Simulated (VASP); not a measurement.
## W: single point with PBEsol

The system is W, a slab with vacuum.

```xyz
7
Lattice="5.2311 0.0000 0.0000 0.9511 3.0077 0.0000 0.0000 0.0000 21.9851" Properties=species:S:1:pos:R:3 pbc="T T T"
W     0.0000    0.0000    8.0000
W     2.3778    0.9023    8.9975
W     4.7555    1.8046    9.9950
W     1.9022    2.7069   10.9926
W     3.3289    0.6015   11.9901
W     0.4756    1.5038   12.9876
W     2.8533    2.4061   13.9851
```

* Program: VASP 6.6.1
* Task: single point
* Functional: PBEsol
* Potentials or basis: VASP PAW PBE potentials, release 64 (W_sv)
* Cutoff: 520 eV
* k mesh: 11 × 11 × 1
* Occupations: methfessel-paxton, width 0.1 eV
* Spin: no spin polarisation

* Largest force: 2.520 eV/Å
* Band gap on the k mesh: zero (bands 49 and 50 overlap by 0.68 eV)

Forces in eV/Å, atoms in the order of the input:
```
W    0.507 -0.160  2.463
W   -0.576  0.182 -0.717
W   -0.260  0.082 -1.203
W    0.000  0.000  0.000
W    0.260 -0.082  1.203
W    0.576 -0.182  0.717
W   -0.507  0.160 -2.463
```

Levels at points of the mesh, in eV from the Fermi level:
```
           k point  band 47  band 48  band 49  band 50  band 51  band 52
(0.00, 0.00, 0.00)    -0.59    -0.46    -0.46    -0.08     0.19     0.26
```

It took 23 min on 1 thread of Intel Xeon 8481C, with other jobs on the host, peak memory 0.74 GiB.

Caveat: the PAW data sets were made with another functional, which shifts forces and pressure a little; spin-orbit coupling is left out, which moves the levels of the heavy elements.
